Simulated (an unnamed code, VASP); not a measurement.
**C: VASP beside the unnamed code**

```xyz
2
Lattice="1.2333 0.7120 4.2047 -1.2333 0.7120 4.2047 0.0000 -1.4241 4.2047" Properties=species:S:1:pos:R:3 pbc="T T T"
C     0.0000    0.0000   10.5118
C     0.0000    0.0000    2.1023
```

Alike in both runs: functional PBE; k mesh 18 × 18 × 18; occupations gaussian, width 0.01 eV; no spin polarisation.

The unnamed code relaxed the structure, and its values are those at the end. VASP's run is a single point on that final structure, the one shown.

```csv
,VASP,unnamed code
version,VASP 6.6.1,unnamed code
potentials or method,"VASP PAW PBE potentials, release 64 (C)","scalar-relativistic, plane waves, PAW"
plane-wave cutoff (eV),520,420
valence electrons in the cell,8,8
```

The unnamed code gave:

| Item | Value |
| --- | --- |
| gap on the k mesh at the Fermi level (eV) | 0.15 |
| least direct gap on the mesh (eV) | 0.15 |
| pressure (GPa) | 0.0 |

Task: Estimate VASP's values.

Result: gap on the k mesh at the Fermi level (eV): 0.15; least direct gap on the mesh (eV): 0.15; pressure (GPa): 0.4.
